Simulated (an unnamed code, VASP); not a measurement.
**One calculation of W, two programs**

```
W
1.0
     2.74852    0.00000    0.00000
    -1.37426    2.38029    0.00000
     0.00000    0.00000    9.68389
W
4
Direct
  0.00000 0.00000 0.00000
  0.00000 0.00000 0.50000
  0.33333 0.66667 0.25000
  0.66667 0.33333 0.75000
```

Alike in both runs: task single point; functional PBE; k mesh 15 × 15 × 4; occupations fermi-dirac, width 0.1 eV; no spin polarisation.

|  | VASP | unnamed code |
| --- | --- | --- |
| version | VASP 6.6.1 | unnamed code |
| potentials or method | VASP PAW PBE potentials, release 64 (W_sv) | plane waves (420 eV) with PAW, scalar-relativistic |
| plane-wave cutoff (eV) | 520 | 420 |
| valence electrons in the cell | 56 | 56 |

```csv
,VASP,unnamed code,unnamed code less VASP
pressure (GPa),13.1,12.5,-0.65
"traceless stress, the component that is largest in VASP (GPa)",-1.96,-1.86,+0.100
```

The functional is the same, so the differences come from potentials, cutoffs and numerics.

Neither program's run includes spin-orbit coupling.

Cost of the runs:

- unnamed code: 9.3 s of wall time on 1 thread of an Intel Xeon Platinum 8259CL (Skylake/Cascade Lake), started by `dft run input.yaml --threads 1 --pin off --max-ram 3584MiB --backend cpu --events-out ev --progress --plain --runs-dir out`.

Each time is that of a single run on a shared host, so it is rough. A time includes anything else that the run computed. The unnamed code was a development build. These times show the scale of the cost.
